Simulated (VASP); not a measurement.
Set up this calculation in VASP 6.6.1, as the native input.

```yaml
Task: single point
Functional: PBEsol
Potentials_or_basis: VASP PAW PBE potentials, release 64 (Sn_d, O)
Cutoff: 600 eV
k_mesh: 4 × 2 × 3
Occupations: gaussian, width 0.01 eV
Spin: no spin polarisation
Dipole_correction: no
Further_INCAR_settings: ALGO = Normal; EDIFF = 1e-06; NBANDS = 28
```

The structure of SnO lies in POSCAR:

```
SnO
1.0
    3.3550050000      0.0000000000      0.0000000000
    0.0000000000      5.6741040000      0.0000000000
    0.0000000000      0.0000000000      4.2219700000
Sn O
2 2
Direct
    0.0026781746      0.2345560794      0.5143543313
    0.4976993245      0.7659834969      0.0115334098
    0.0002597266      0.8859924596      0.7300395553
    0.4969393174      0.1100039751      0.2466441719
```

The input as run:

INCAR

```
SYSTEM = SnO
ALGO = Normal
EDIFF = 1E-6
ENCUT = 600
GGA = PS
GGA_COMPAT = .FALSE.
ISIF = 2
ISMEAR = 0
LASPH = .TRUE.
LCHARG = .FALSE.
LREAL = .FALSE.
LWAVE = .FALSE.
NBANDS = 28
NELM = 120
PREC = Accurate
SIGMA = 0.01
```

KPOINTS

```
k-points
0
G
  4 2 3
  0 0 0
```

Potentials or basis: VASP PAW PBE potentials, release 64 (Sn_d, O).

Launch:

```console
$ cat potpaw_PBE.64/Sn_d/POTCAR potpaw_PBE.64/O/POTCAR > POTCAR
$ mpirun -np 1 vasp_std > vasp.out
```

Results of the run:

* Pressure: -3.6 GPa
* Largest force: 0.509 eV/Å
* Band gap on the k mesh: 1.59 eV (least direct gap 2.54 eV)

Caveat: the k points lie up to 0.55 Å⁻¹ apart; the PAW data sets were made with another functional, which shifts forces and pressure a little; spin-orbit coupling is left out, which moves the levels of the heavy elements.

It used 39 s of CPU time on 1 thread of Intel(R) Xeon(R) Processor (Emerald Rapids), on a shared host.
